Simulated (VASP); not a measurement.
Here is a VASP 6.6.1 calculation.

File INCAR:

```
PREC     = Accurate       # precision mode
ENCUT    = 520            # plane-wave cutoff, eV
EDIFF    = 1E-6           # SCF threshold, eV
ISMEAR   = -1             # smearing method
SIGMA    = 0.02           # smearing width, eV
LREAL    = False          # projectors in reciprocal space
LASPH    = True           # aspherical terms in the spheres
NELM     = 100            # most SCF steps
ALGO     = Normal         # electronic algorithm
ISIF     = 2              # what is computed and relaxed
LWAVE    = False          # write WAVECAR
LCHARG   = False          # write CHGCAR
LDIPOL   = True         
IDIPOL   = 3            
DIPOL    = 0.5 0.5 0.303
GGA      = PE             # functional
NBANDS   = 20             # bands
```

Contents of KPOINTS:

```
Automatic mesh
0
Gamma
  12 12 1
```

File POSCAR:

```
SnSeO
1.0
    3.4132070296      0.0000000000      0.0000000000
   -1.7066035148      2.9559239960      0.0000000000
    0.0000000000      0.0000000000     29.7091691608
Sn O Se
1 1 1
Direct
    0.3333333333      0.6666666667      0.3123265654
    0.6666666667      0.3333333333      0.3466445680
    0.6666666667      0.3333333333      0.2498392023
```

Potentials or basis: VASP PAW PBE potentials, release 64 (Sn_d, O, Se).

Run with:

```sh
$ cat potpaw_PBE.64/Sn_d/POTCAR potpaw_PBE.64/O/POTCAR potpaw_PBE.64/Se/POTCAR > POTCAR
$ mpirun -np 1 vasp_std > vasp.out
```

Estimate the band gap on the k mesh.

zero (band 13 reaches -2.90 eV, above the bottom of band 14 at -3.35 eV).

What does it give for the largest force?

0.615 eV/Å.

Forces on the atoms (eV/Å):
```
Sn   0.000  0.000  0.320
O    0.000  0.000  0.295
Se   0.000  0.000 -0.615
```

Caveat: spin-orbit coupling is left out, which moves the levels of the heavy elements.

Time and hardware: a run of the PBE single point behind this (3 atoms in its input) took 1.9 min of wall time on one MPI rank of Intel Xeon 6975P-C (Granite Rapids). The host was shared with other jobs.
